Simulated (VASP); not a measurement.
# BaNbSe2 (P6_3/mmc) in VASP: single point with PBE

Aim: the single point of BaNbSe2 with PBE.

Program: VASP 6.6.1. These are calculated values, not measurements. Logs are shortened: lines on timing, memory, paths and dates and some standing lists are left out, and cuts for length are marked.

**1. The cell of the first run**

It takes space group P6_3/mmc (No. 194, hexagonal). Conventional cell: a = 4.045 Å, b = 4.045 Å, c = 14.167 Å, α = 90.00°, β = 90.00°, γ = 120.00°. Ba (site symmetry -6m2) has 6 Se at 3.17 Å and 6 Ba at 4.04 Å and 6 Nb at 4.24 Å within 4.3 Å. Within 3.6 Å of Nb (site symmetry -3m) lie 6 Se at 2.72 Å. Within 3.7 Å of Se (site symmetry 3m) lie 3 Nb at 2.72 Å and 3 Ba at 3.17 Å and 3 Se at 3.64 Å.

**2. Single point, PBE**

File INCAR:

```
PREC = Accurate
ENCUT = 520
EDIFF = 1E-7
ISMEAR = 0
SIGMA = 0.1
LREAL = F
LASPH = T
NELM = 80
ALGO = Normal
ISIF = 2
LWAVE = F
LCHARG = T
GGA = PE
LELF = T
LVHAR = T
NBANDS = 45
```

File KPOINTS:

```
regular mesh
0
Gamma
  12 12 4
```

File POSCAR:

```
BaNbSe2
1.0
    4.0447825663      0.0000000000      0.0000000000
   -2.0223912832      3.5028844552      0.0000000000
    0.0000000000      0.0000000000     14.1673775382
Ba Nb Se
2 2 4
Direct
    0.3333333333      0.6666666667      0.7500000000
    0.6666666667      0.3333333333      0.2500000000
    0.0000000000      0.0000000000      0.5000000000
    0.0000000000      0.0000000000      0.0000000000
    0.3333333333      0.6666666667      0.4014107840
    0.6666666667      0.3333333333      0.9014107840
    0.6666666667      0.3333333333      0.5985892160
    0.3333333333      0.6666666667      0.0985892160
```

Potentials or basis: VASP PAW PBE potentials, release 64 (Ba_sv, Nb_sv, Se).

Started as:

```bash
cat potpaw_PBE.64/Ba_sv/POTCAR potpaw_PBE.64/Nb_sv/POTCAR potpaw_PBE.64/Se/POTCAR > POTCAR
mpirun -np 1 vasp_std > vasp.out
```

OUTCAR:

```text
PREC = Accurate
   ENCUT = 520
   EDIFF = 1E-7
   ISMEAR = 0
   LREAL = F
   LASPH = T
   NELM = 80
   ISIF = 2
   GGA = PE

 ion  position               nearest neighbor table
   1  0.333  0.667  0.750-   6 3.17   7 3.17   6 3.17   7 3.17   6 3.17   7 3.17
   2  0.667  0.333  0.250-   5 3.17   8 3.17   5 3.17   8 3.17   5 3.17   8 3.17
   3  0.000  0.000  0.500-   5 2.72   7 2.72   7 2.72   5 2.72   7 2.72   5 2.72
   4  0.000  0.000  0.000-   6 2.72   8 2.72   6 2.72   8 2.72   6 2.72   8 2.72
   5  0.333  0.667  0.401-   3 2.72   3 2.72   3 2.72   2 3.17   2 3.17   2 3.17
   6  0.667  0.333  0.901-   4 2.72   4 2.72   4 2.72   1 3.17   1 3.17   1 3.17
   7  0.667  0.333  0.599-   3 2.72   3 2.72   3 2.72   1 3.17   1 3.17   1 3.17
   8  0.333  0.667  0.099-   4 2.72   4 2.72   4 2.72   2 3.17   2 3.17   2 3.17

  LATTYP: Found a hexagonal cell.
 ALAT       =     4.0447825663
 C/A-ratio  =     3.5026301923

  Lattice vectors:

 A1 = (   4.0447825663,   0.0000000000,   0.0000000000)
 A2 = (  -2.0223912832,   3.5028844552,   0.0000000000)
 A3 = (   0.0000000000,   0.0000000000,  14.1673775382)

Analysis of symmetry for initial positions (statically):
=====================================================================
 Subroutine PRICEL returns:
 Original cell was already a primitive cell.

 Routine SETGRP: Setting up the symmetry group for a
 hexagonal supercell.

 Subroutine GETGRP returns: Found 24 space group operations
 (whereof 12 operations were pure point group operations)
 out of a pool of 24 trial point group operations.

The static configuration has the point symmetry D_3d.
 The point group associated with its full space group is D_6h.

Analysis of symmetry for dynamics (positions and initial velocities):
=====================================================================
 Subroutine PRICEL returns:
 Original cell was already a primitive cell.

 Routine SETGRP: Setting up the symmetry group for a
 hexagonal supercell.

 Subroutine GETGRP returns: Found 24 space group operations
 (whereof 12 operations were pure point group operations)
 out of a pool of 24 trial point group operations.

The dynamic configuration has the point symmetry D_3d.
 The point group associated with its full space group is D_6h.

 Subroutine INISYM returns: Found 24 space group operations
 (whereof 12 operations are pure point group operations),
 and found     1 'primitive' translations

----------------------------------------------------------------------------------------

                                     Primitive cell

  volume of cell :     200.7292

  direct lattice vectors                    reciprocal lattice vectors
     4.044782566  0.000000000  0.000000000     0.247232078  0.142739507  0.000000000
    -2.022391283  3.502884455  0.000000000     0.000000000  0.285479014  0.000000000
     0.000000000  0.000000000 14.167377538     0.000000000  0.000000000  0.070584693

  length of vectors
     4.044782566  4.044782566 14.167377538     0.285479014  0.285479014  0.070584693

  position of ions in fractional coordinates (direct lattice)
     0.333333333  0.666666667  0.750000000
     0.666666667  0.333333333  0.250000000
     0.000000000  0.000000000  0.500000000
     0.000000000  0.000000000  0.000000000
     0.333333333  0.666666667  0.401410784
     0.666666667  0.333333333  0.901410784
     0.666666667  0.333333333  0.598589216
     0.333333333  0.666666667  0.098589216

  ion indices of the primitive-cell ions
   primitive index   ion index
                 1           1
                 2           2
                 3           3
                 4           4
                 5           5
                 6           6
                 7           7
                 8           8

----------------------------------------------------------------------------------------

 KPOINTS: regular mesh

Automatic generation of k-mesh.
 Grid dimensions read from file:
 generate k-points for:   12   12    4

 Generating k-lattice:

  Cartesian coordinates                     Fractional coordinates (reciprocal lattice)
     0.020602673  0.011894959  0.000000000     0.083333333 -0.000000000  0.000000000
     0.000000000  0.023789918  0.000000000     0.000000000  0.083333333  0.000000000
     0.000000000  0.000000000  0.017646173     0.000000000  0.000000000  0.250000000

  Length of vectors
     0.023789918  0.023789918  0.017646173

  Shift w.r.t. Gamma in fractional coordinates (k-lattice)
     0.000000000  0.000000000  0.000000000

 Subroutine IBZKPT returns following result:
 ===========================================

 Found     57 irreducible k-points:

 Following reciprocal coordinates:
            Coordinates               Weight
  0.000000  0.000000  0.000000      1.000000
  0.083333 -0.000000  0.000000      6.000000
  0.166667 -0.000000  0.000000      6.000000
  0.250000 -0.000000  0.000000      6.000000
  0.333333 -0.000000  0.000000      6.000000
  0.416667  0.000000  0.000000      6.000000
[... 16 lines left out ...]
  0.250000 -0.000000  0.250000     12.000000
  0.333333 -0.000000  0.250000     12.000000
 [... further k-points ...]
   k-points           NKPTS =     57   k-points in BZ     NKDIM =     57   number of bands    NBANDS=     45
   number of dos      NEDOS =    301   number of ions     NIONS =      8
   total plane-waves  NPLWV =  97200
   dimension x,y,z NGX =    30 NGY =   30 NGZ =  108
   dimension x,y,z NGXF=    60 NGYF=   60 NGZF=  216
   ions per type =               2   2   4
   NGX,Y,Z   is equivalent  to a cutoff of  12.33, 12.33, 12.67 a.u.
   NGXF,Y,Z  is equivalent  to a cutoff of  24.66, 24.66, 25.35 a.u.
 SYSTEM =  unknown system
   PREC   = accura    normal or accurate (medium, high low for compatibility)
   ISTART =      0    job   : 0-new  1-cont  2-samecut
   ICHARG =      2    charge: 1-file 2-atom 10-const
   ISPIN  =      1    spin polarized calculation?
   LNONCOLLINEAR =      F non collinear calculations
   LSORBIT =      F    spin-orbit coupling
   LASPH  =      T    aspherical Exc in radial PAW
   ENCUT  =  520.0 eV  38.22 Ry    6.18 a.u.   7.52  7.52 26.34*2*pi/ulx,y,z
   NELM   =     80;   NELMIN=  2; NELMDL= -5     # of ELM steps
   EDIFF  = 0.1E-06   stopping-criterion for ELM
   LREAL  =      F    real-space projection
   EDIFFG = 0.1E-05   stopping-criterion for IOM
   NSW    =      0    number of steps for IOM
   IBRION =     -1    ionic relax: 0-MD 1-quasi-New 2-CG
   NFREE  =      0    steps in history (QN), initial steepest desc. (CG)
   ISIF   =      2    stress and relaxation
   ISYM   =      2    0-nonsym 1-usesym 2-fastsym
   POTIM  = 0.5000    time-step for ionic-motion
   TEBEG  =    0.0;   TEEND  =   0.0 temperature during run
   PSTRESS=    0.0 pullay stress
   NELECT =      70.0000    total number of electrons
   NUPDOWN=      -1.0000    fix difference up-down
   EMIN   =  10.00;   EMAX   =-10.00  energy-range for DOS
   EFERMI =   0.00;   METHOD = LEGACY
   ISMEAR =     0;   SIGMA  =   0.10  broadening in eV -4-tet -1-fermi 0-gaus
   EFERMI_NEDOS =   21; number of points for ismear=-14 and -15
   IALGO  =     38    algorithm
   IMIX   =      4    mixing-type and parameters
     AMIX     =   0.40;   BMIX     =  1.00
     AMIX_MAG =   1.60;   BMIX_MAG =  1.00
  volume/ion in A,a.u.               =      25.09       169.32
  Fermi-wavevector in a.u.,A,eV,Ry     =   1.152314  2.177557 18.066178  1.327827
  Thomas-Fermi vector in A             =   2.288965
   LORBIT       =      0    0 simple, 1 ext, 2 COOP (PROOUT), +10 PAW based schemes
   GGA     = PE    functional components
   LHFCALC =     F    Hartree Fock is set to
   AEXX    =    0.0000 exact exchange contribution
   IVDW    =     0    specifies the selected vdW correction
   LEPSILON=     F    determine dielectric tensor
   LRPA    =     F    only Hartree local field effects (RPA)
 non-spin polarized calculation
 Gauss-broadening in eV      SIGMA  =   0.10
  energy-cutoff  :      520.00
  volume of cell :      200.73
 maximum number of plane-waves:      5447
   NGX = 15   NGY = 15   NGZ = 53

 number of electron      70.0000006 magnetization

 Free energy of the ion-electron system (eV)
  ---------------------------------------------------
  ext. energy  EPLUGINS =         0.00000000
  ---------------------------------------------------
  free energy    TOTEN  =       -45.84899250 eV

  energy without entropy =      -45.81579740  energy(sigma->0) =      -45.83239495

 E-fermi :   6.4277     XC(G=0): -10.0892

 val. band max:        6.4209103114   @ k =   0.2500  -0.0000   0.0000
 cond. band min:       6.4400849189   @ k =   0.2500   0.0833   0.2500
 fundamental gap:      0.0191746076
 Fermi energy:         6.4277460852

 k-point     1 :       0.0000    0.0000    0.0000
  band No.  band energies     occupation
      1     -49.5642      2.00000
      2     -49.5642      2.00000
      3     -25.6696      2.00000
      4     -25.6696      2.00000
      5     -25.6695      2.00000
      6     -25.6695      2.00000
[... 37 lines left out ...]
     44       8.0056      0.00000
     45       8.6828      0.00000

 k-point     2 :       0.0833   -0.0000    0.0000
  band No.  band energies     occupation
      1     -49.5640      2.00000
      2     -49.5640      2.00000
      3     -25.6734      2.00000
      4     -25.6734      2.00000
      5     -25.6704      2.00000
      6     -25.6704      2.00000
[... 37 lines left out ...]
     44       7.9392      0.00000
     45       8.5916      0.00000

 k-point     3 :       0.1667   -0.0000    0.0000
  band No.  band energies     occupation
      1     -49.5635      2.00000
      2     -49.5635      2.00000
      3     -25.6838      2.00000
      4     -25.6838      2.00000
      5     -25.6727      2.00000
      6     -25.6727      2.00000
[... 997 lines left out ...]
     44       8.0773      0.00000
     45       8.8660      0.00000

 k-point    24 :       0.3333   -0.0000    0.2500
  band No.  band energies     occupation
      1     -49.5623      2.00000
      2     -49.5622      2.00000
      3     -25.7121      2.00000
      4     -25.7120      2.00000
      5     -25.6789      2.00000
      6     -25.6789      2.00000
[... 37 lines left out ...]
     44       8.3249      0.00000
     45       9.2108      0.00000

 [... further k-points ...]
[... 5 lines left out ...]
  --------------------------------------------------------------------------------------
  -------------------------------------------------------------------------------------
  Total        0.7445478      0.7445478      1.0500505     -0.0000000      0.0000000     -0.0000000
  in kB        5.9428221      5.9428221      8.3812791     -0.0000000      0.0000000     -0.0000000
  external PRESSURE =       6.7556411 kB  Pullay stress =       0.0000000 kB

 VOLUME and BASIS-vectors are now :
 -----------------------------------------------------------------------------
  energy-cutoff  :      520.00
  volume of cell :      200.73
      direct lattice vectors                 reciprocal lattice vectors
     4.044782566  0.000000000  0.000000000     0.247232078  0.142739507  0.000000000
    -2.022391283  3.502884455  0.000000000     0.000000000  0.285479014  0.000000000
     0.000000000  0.000000000 14.167377538     0.000000000  0.000000000  0.070584693

 POSITION                                       TOTAL-FORCE (eV/Angst)
 -----------------------------------------------------------------------------------
     -0.00000      2.33526     10.62553        -0.000000      0.000000      0.000000
      2.02239      1.16763      3.54184         0.000000     -0.000000      0.000000
      0.00000      0.00000      7.08369         0.000000      0.000000      0.000000
      0.00000      0.00000      0.00000         0.000000      0.000000      0.000000
     -0.00000      2.33526      5.68694        -0.000000     -0.000000      0.116202
      2.02239      1.16763     12.77063         0.000000     -0.000000      0.116202
      2.02239      1.16763      8.48044         0.000000      0.000000     -0.116202
     -0.00000      2.33526      1.39675        -0.000000      0.000000     -0.116202
 -----------------------------------------------------------------------------------
    total drift:                               -0.000000      0.000000     -0.000000

  FREE ENERGIE OF THE ION-ELECTRON SYSTEM (eV)
  ---------------------------------------------------
  free  energy   TOTEN  =       -45.8489924964 eV

  energy  without entropy=      -45.8157974038  energy(sigma->0) =      -45.83239495
```

It took 13 min on 1 thread of Intel Xeon 8481C, shared host; peak memory 0.62 GiB.

Results:

```yaml
Free_energy: -45.8490 eV
Pressure: 0.7 GPa
Largest_force: 0.116 eV/Å
Band_gap_on_the_k_mesh: zero (bands 35 and 36 overlap by 0.95 eV)
```

Forces in eV/Å, atoms in the order of the input:
```
Ba   0.000  0.000  0.000
Ba   0.000  0.000  0.000
Nb   0.000  0.000  0.000
Nb   0.000  0.000  0.000
Se   0.000  0.000  0.116
Se   0.000  0.000  0.116
Se   0.000  0.000 -0.116
Se   0.000  0.000 -0.116
```

Caveat: spin-orbit coupling is left out, which moves the levels of the heavy elements.
